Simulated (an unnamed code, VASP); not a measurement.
# Two plane-wave programs on GePbS2

```
Ge Pb S
1.0
     1.91028    1.10290    6.89869
    -1.91028    1.10290    6.89869
     0.00000   -2.20580    6.89869
Ge Pb S
1 1 2
Direct
  0.00000 0.00000 0.00000
  0.50000 0.50000 0.50000
  0.25985 0.25985 0.25985
  0.74015 0.74015 0.74015
```

Change from the starting cell: epitaxial_xy strain -4.7%.

Alike in both runs: task single point; functional r2SCAN; k mesh 8 × 8 × 8; occupations fermi-dirac, width 0.02 eV; no spin polarisation.

```csv
,VASP,unnamed code
version,VASP 6.6.1,unnamed code
potentials or method,"VASP PAW PBE potentials, release 64 (Ge_d, Pb_d, S)","plane waves, PAW"
plane-wave cutoff (eV),520,500
valence electrons in the cell,40,40
```

```csv
,VASP,unnamed code,unnamed code less VASP
pressure (GPa),3.2,3.3,+0.07
"traceless stress, the component that is largest in VASP (GPa)",-3.23,-3.23,-0.001
rms of the force components (eV/Å),0.004,0.001,-0.0034
```

VASP's potentials were made for PBE, not for r2SCAN. Atom by atom the forces differ by 0.005 eV/Å (rms over components).

Neither program's run includes spin-orbit coupling.

Time and hardware:

- unnamed code: 6.3 s of wall time on 4 threads of an Arm Neoverse V1, started by `dft run input.yaml --threads 4 --pin off --max-ram 3686MiB --backend cpu --events-out ev --progress --plain --runs-dir out`.

Each run was timed once on a shared host, so it is rough. A time includes anything else that the run computed. The unnamed code was a development build.
